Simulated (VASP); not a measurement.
Wanted: the native input for a VASP 6.6.1 run.

```yaml
Task: relaxation of cell and atoms
Functional: PBEsol
Dispersion: D3(BJ)
Potentials_or_basis: VASP PAW PBE potentials, release 64 (Na_pv)
Cutoff: 500 eV
k_mesh: 22 × 22 × 22
Occupations: gaussian, width 0.1 eV
Spin: no spin polarisation
Target_pressure: 200 GPa
Dipole_correction: no
Further_INCAR_settings: ALGO = Normal; EDIFF = 1e-07; IBRION = 2; EDIFFG = -0.002; NSW = 100; ISIF = 3
```

The structure of Na lies in POSCAR:

```
Na
1.0
    0.0000000000      1.5887726549      1.5887726549
    1.5887726549      0.0000000000      1.5887726549
    1.5887726549      1.5887726549      0.0000000000
Na
1
Direct
    0.0000000000      0.0000000000      0.0000000000
```

This isn't the form of Na at room conditions, which is bcc.

These files were run (other wordings do the same):

INCAR

```
ALGO = Normal
EDIFF = 1E-7
EDIFFG = -0.002
ENCUT = 500
GGA = PS
GGA_COMPAT = F
IBRION = 2
ISIF = 3
ISMEAR = 0
IVDW = 12
LASPH = T
LCHARG = F
LREAL = F
LWAVE = F
NELM = 120
NELMIN = 4
NSW = 100
PREC = Accurate
PSTRESS = 2000.0
SIGMA = 0.1
```

KPOINTS

```
k-points
0
Gamma
  22 22 22
```

Potentials or basis: VASP PAW PBE potentials, release 64 (Na_pv).

Run with:

```sh
$ cat potpaw_PBE.64/Na_pv/POTCAR > POTCAR
$ mpirun -np 1 vasp_std > vasp.out
```

Results of the run:

The relaxed volume is 8.05 Å³/atom and the relaxed cell is a = 2.249 Å, b = 2.249 Å, c = 2.249 Å, α = 60.00°, β = 60.00°, γ = 60.00°. The space group after relaxing (to 0.1 Å) is Fm-3m (No. 225) and the energy change on relaxing (the run minimises the enthalpy) is -32.6 meV/atom. The ionic steps are 4. The pressure after relaxing is 200.0 GPa, the band gap on the k mesh is zero (an odd number of electrons rules out a gap without spin polarisation) and the dispersion energy per atom is -0.735 eV.

Caveat: the cell is relaxed towards a set pressure, so the run minimises the enthalpy, not the energy; the PAW data sets were made with another functional, which shifts forces and pressure a little.

Wall time 38 s on 1 thread of Intel Xeon 8481C, with other jobs on the host, peak memory 0.13 GiB.
